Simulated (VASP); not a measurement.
The system is TmN.

```
Tm N
1.0
     0.00000    2.40450    2.40450
     2.40450    0.00000    2.40450
     2.40450    2.40450    0.00000
Tm N
1 1
Direct
  0.50000 0.50000 0.50000
  0.00000 0.00000 0.00000
```

Base run:

* Program: VASP 6.6.1
* Functional: PBEsol
* Potentials or basis: VASP PAW PBE potentials, release 64 (Tm, N)
* Cutoff: 600 eV
* k mesh: 7 × 7 × 7
* Occupations: gaussian, width 0.05 eV
* Spin: collinear spin, ferromagnetic start
* Starting moments: [2.0, 0.12] μB
* Hubbard terms: Tm f U = 1.0 eV

Its results: pressure -3.5 GPa; net moment 1.90 μB per cell; site moments Tm +1.72; N +0.12 μB.

Question: The run is repeated on the same cell with these changes: moments at the start from [2.0, 0.12] to [2.0, 0.0]. What comes out?

Answer: Pressure -4.3 GPa; net moment 1.90 μB per cell; site moments Tm +1.72; N +0.12 μB.

Caveats: the magnetic or orbital state may not be the lowest; the cell stands under tension; the PAW data sets were made with another functional, which shifts forces and pressure a little.

Of two timed runs behind this (PBEsol+U single point; inputs of 2 atoms), the shorter took 74 s of wall time and the longer 76 s, on one MPI rank of Intel Xeon 8481C. Launch command: `mpirun -np 1 vasp_std > vasp.out`. The hosts were shared, so the times are rough.
